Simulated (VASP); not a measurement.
BN:

```
B N
1.0
     2.53600    0.00000    0.00000
    -1.26800    2.19624    0.00000
     0.00000    0.00000    4.19900
B N
2 2
Direct
  0.66667 0.33333 0.00000
  0.33333 0.66667 0.50000
  0.66667 0.33333 0.37500
  0.33333 0.66667 0.87500
```

Base run:

```yaml
Program: VASP 6.6.1
Functional: PBE
Potentials_or_basis: VASP PAW PBE potentials, release 64 (B, N)
Cutoff: 600 eV
k_mesh: 15 × 15 × 8
Occupations: gaussian, width 0.02 eV
Spin: no spin polarisation
```

Its results: band gap on the k mesh 5.20 eV (least direct gap 8.36 eV); pressure 8.0 GPa; largest force 0.058 eV/Å.

**Question.** The run is repeated on the same cell with these changes: k mesh from 15 × 15 × 8 to 3 × 3 × 2. What comes out?

**Answer.** Band gap on the k mesh 5.15 eV (least direct gap 8.38 eV); pressure 9.9 GPa; largest force 0.182 eV/Å.

Caveats: some runs use coarse meshes; the cell stands under pressure (at least some runs).

A k mesh can miss the band edges.

Timing: of two timed runs behind this (PBE single point; inputs of 4 atoms), the shorter needed 4.2 s of wall time and the longer 60 s, on one MPI rank of AMD EPYC (Zen 3) or Intel Xeon 8481C. Launch command: `mpirun -np 1 vasp_std > vasp.out`. The hosts were shared with other jobs.
